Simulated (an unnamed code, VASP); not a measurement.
## ZrMo2C2 in VASP and in the unnamed code

Contents of INCAR:

```
PREC = Accurate ; ENCUT = 600
EDIFF = 1E-7 ; ISMEAR = 0
SIGMA = 0.1 ; LREAL = False
LASPH = True ; NELM = 100
ALGO = Normal ; ISIF = 3
LWAVE = False ; LCHARG = False
GGA = PE ; IBRION = 2
NSW = 90 ; EDIFFG = -0.04
```

Contents of KPOINTS:

```
regular mesh
0
Gamma
  6 6 6
```

POSCAR

```
ZrMo2C2
1.0
   -2.0064438700      2.0064438700      4.8391189500
    2.0064438700     -2.0064438700      4.8391189500
    2.0064438700      2.0064438700     -4.8391189500
Zr Mo C
1 2 2
Direct
    0.0000000000      0.0000000000      0.0000000000
    0.2500000000      0.7500000000      0.5000000000
    0.7500000000      0.2500000000      0.5000000000
    0.6160044700      0.6160044700      0.0000000000
    0.3839955300      0.3839955300      0.0000000000
```

Input for the unnamed code:

```yaml
crystal:
  lattice:
    - [-2.00644387, 2.00644387, 4.83911895]
    - [2.00644387, -2.00644387, 4.83911895]
    - [2.00644387, 2.00644387, -4.83911895]
  atoms:
    - { symbol: Zr, position: [0.0, 0.0, 0.0] }
    - { symbol: Mo, position: [0.25, 0.75, 0.5] }
    - { symbol: Mo, position: [0.75, 0.25, 0.5] }
    - { symbol: C, position: [0.61600447, 0.61600447, 0.0] }
    - { symbol: C, position: [0.38399553, 0.38399553, 0.0] }
basis:
  ecutwfc: 420
kpoints:
  mp_grid: { grid: [6, 6, 6] }
hamiltonian:
  xc: pbe
scf:
  occupations: { method: gaussian, width: 0.1 }
  lower_state_search: "off"
output:
  forces: true
  stress: true
  eigenvalues: true
relax:
  adjacent_minimum: "off"
  f_tol: 0.04
  max_steps: 70
  cell: { stress_tol: 0.4 }
```

Change from the starting cell: species swapped into the HoSi2Pd2 type (I4/mmm, No. 139).

Alike in both runs: task relaxation of cell and atoms; functional PBE; k mesh 6 × 6 × 6; occupations gaussian, width 0.1 eV; no spin polarisation.

|  | VASP | unnamed code |
| --- | --- | --- |
| version | VASP 6.6.1 | unnamed code |
| potentials or method | VASP PAW PBE potentials, release 64 (Zr_sv, Mo_sv, C), cutoff 600 eV | scalar-relativistic, plane waves, PAW |
| valence electrons in the cell | 48 | 48 |

|  | VASP | unnamed code | unnamed code less VASP |
| --- | --- | --- | --- |
| gap on the k mesh at the Fermi level, each at its own relaxed structure (eV) | none | none | - |
| relaxed volume (Å³/atom) | 12.27 | 12.91 | +0.639 |
| relaxed length of the cell vector where the two differ most in proportion (Å) | 5.350 | 5.513 | +0.1626 |

A gap of «none» marks a metal or a gap that the smearing closes. One of these differences is far larger than is usual between the two programs; its cause wasn't traced.

The k mesh is coarse, so the values compare programs but aren't converged. Noted on VASP's run: the volume moved by over 15 %.

How long it took:

|  | VASP | unnamed code |
| --- | --- | --- |
| wall time | not given | 33 s |
| run on | 1 core | 1 thread |
| processor | Intel Xeon 6975P-C (Granite Rapids) | Intel Xeon at 2.7 GHz |
| launch command | `mpirun -np 1 vasp_std > vasp.out` | `dft run input.yaml --threads 1 --pin off --max-ram 2560MiB --backend cpu --events-out ev --progress --plain --runs-dir out` |

Each run was timed once on a shared host, so it is rough. The unnamed code's time covers its whole relaxation, of 6 steps. The unnamed code was a development build.
